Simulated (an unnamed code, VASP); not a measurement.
## Ta8HC4 in VASP and in the unnamed code

```
Ta C H
1.0
     1.54765   -2.68061    4.92108
     1.54765   -2.68061   -4.92108
     3.09530    5.36122    0.00000
Ta C H
8 4 1
Direct
  0.45995 0.20785 0.16630
  0.95845 0.70634 0.16630
  0.45983 0.20533 0.66516
  0.95817 0.70642 0.66459
  0.04094 0.29355 0.33449
  0.54262 0.79246 0.33508
  0.04083 0.29103 0.83337
  0.54233 0.79254 0.83337
  0.49948 0.49853 0.49983
  0.00129 0.00034 0.49983
  0.50124 0.49783 0.99907
  0.99955 0.00105 0.00060
  0.25034 0.74940 0.99974
```

Alike in both runs: functional PBEsol; k mesh 5 × 5 × 5; occupations gaussian, width 0.1 eV; no spin polarisation.

The unnamed code relaxed the structure, and its values are those at the end. VASP's run is a single point on that final structure, the one shown.

|  | VASP | unnamed code |
| --- | --- | --- |
| version | VASP 6.6.1 | unnamed code |
| potentials or method | VASP PAW PBE potentials, release 64 (Ta_pv, C, H) | scalar-relativistic, plane waves, PAW |
| plane-wave cutoff (eV) | 520 | 420 |
| valence electrons in the cell | 105 | 121 |

|  | VASP | unnamed code | unnamed code less VASP |
| --- | --- | --- | --- |
| gap on the k mesh at the Fermi level (eV) | none | none | - |
| rms of the force components (eV/Å) | 0.019 | 0.001 | -0.0186 |

VASP's potentials were made for PBE, not for PBEsol. A gap of «none» marks a metal or a gap that the smearing closes. VASP's potentials hold 105 valence electrons a cell and the unnamed code's 121, so a difference there can come from the potentials and not from the codes.

Neither program's run includes spin-orbit coupling.

Time and hardware:

|  | VASP | unnamed code |
| --- | --- | --- |
| wall time | not given | 147 s |
| run on | 1 core | 4 threads |
| processor | Intel Xeon 8259CL | Intel Xeon at 2.5 GHz (Skylake/Cascade Lake) |
| launch command | `mpirun -np 1 vasp_std > vasp.out` | `dft run input.yaml --threads 4 --pin off --max-ram 10240MiB --backend cpu --events-out ev --progress --plain --runs-dir out` |

Each time is that of a single run on a shared host, so it is rough. The unnamed code's time covers its whole relaxation, of 5 steps. The unnamed code was a development build. These times show the scale of the cost.
